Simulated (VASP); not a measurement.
Write the native input for VASP 6.6.1 that does the following.

```yaml
Task: single point
Functional: PBE
Potentials_or_basis: VASP PAW PBE potentials, release 64 (Ir, O)
Cutoff: 520 eV
k_mesh: 16 × 16 × 16
Occupations: gaussian, width 0.1 eV
Spin: collinear spin
Starting_moments: "[2.5, 0.0] μB"
Dipole_correction: no
Further_INCAR_settings: ALGO = Normal; EDIFF = 1e-06; NBANDS = 18
```

The structure of IrO lies in POSCAR:

```
IrO
1.0
    0.0000000000      2.6026921985      2.6026921985
    2.6026921985      0.0000000000      2.6026921985
    2.6026921985      2.6026921985      0.0000000000
Ir O
1 1
Direct
    0.0000000000      0.0000000000      0.0000000000
    0.2500000000      0.2500000000      0.2500000000
```

These files were run (other wordings do the same):

INCAR

```
SYSTEM = IrO
ALGO     = Normal         ! electronic algorithm
EDIFF    = 1E-6           ! SCF threshold, eV
ENCUT    = 520            ! plane-wave cutoff, eV
GGA      = PE             ! functional
ISIF     = 2              ! what is computed and relaxed
ISMEAR   = 0              ! smearing method
ISPIN    = 2              ! spin polarisation
LASPH    = .True.         ! aspherical terms in the spheres
LCHARG   = .False.        ! write CHGCAR
LMAXMIX  = 4              ! l up to which the mixer works
LORBIT   = 11             ! projections on sites
LREAL    = .False.        ! projectors in reciprocal space
LWAVE    = .False.        ! write WAVECAR
MAGMOM   = 2.5 0          ! initial moments
NBANDS   = 18             ! bands
NELM     = 150            ! most SCF steps
PREC     = Accurate       ! precision mode
SIGMA    = 0.1            ! smearing width, eV
```

KPOINTS

```
k-points
0
Gamma
  16 16 16
  0 0 0
```

Potentials or basis: VASP PAW PBE potentials, release 64 (Ir, O).

Launch:

```sh
$ cat potpaw_PBE.64/Ir/POTCAR potpaw_PBE.64/O/POTCAR > POTCAR
$ mpirun -np 1 vasp_std > vasp.out
```

It gave:

```yaml
Pressure: -24.4 GPa
Net_moment: 0.00 μB per cell
Valence_electrons_inside_the_program's_atomic_spheres: Ir 7.52; O 4.78
```

Caveat: the cell stands under tension.

It took 2.9 min on 1 thread of Intel(R) Xeon(R) Platinum 8259CL CPU @ 2.50GHz (Skylake/Cascade Lake), on a shared host, peak memory 0.28 GiB.
